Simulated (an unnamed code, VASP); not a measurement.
**One calculation of Zr2C3, two programs**

```
Zr C
1.0
     3.15041    0.00000    0.00000
    -1.57520    2.72833    0.00000
     0.00000    0.00000    6.75603
Zr C
2 3
Direct
  0.33333 0.66667 0.19738
  0.66667 0.33333 0.80262
  0.00000 0.00000 0.00000
  0.33333 0.66667 0.54155
  0.66667 0.33333 0.45845
```

Alike in both runs: functional PBE; k mesh 12 × 12 × 6; occupations gaussian, width 0.1 eV; no spin polarisation.

The unnamed code relaxed the structure, and its values are those at the end. VASP's run is a single point on that final structure, the one shown.

```csv
,VASP,unnamed code
version,VASP 6.6.1,unnamed code
potentials or method,"VASP PAW PBE potentials, release 64 (Zr_sv, C)","scalar-relativistic, plane waves, PAW"
plane-wave cutoff (eV),520,420
valence electrons in the cell,36,36
```

|  | VASP | unnamed code | unnamed code less VASP |
| --- | --- | --- | --- |
| gap on the k mesh at the Fermi level (eV) | none | none | - |
| pressure (GPa) | 0.2 | 0.0 | -0.23 |

A gap of «none» marks a metal or a gap that the smearing closes.

Run times:

- unnamed code: 22 s of wall time on 1 thread of an Intel Xeon 6975P-C (Granite Rapids), started by `dft run input.yaml --threads 1 --pin off --max-ram 2560MiB --backend cpu --events-out ev --progress --plain --runs-dir out`.

Each time is that of a single run on a host shared with other jobs, which can slow it. The unnamed code's time covers its whole relaxation, of 6 steps. The unnamed code was a development build.
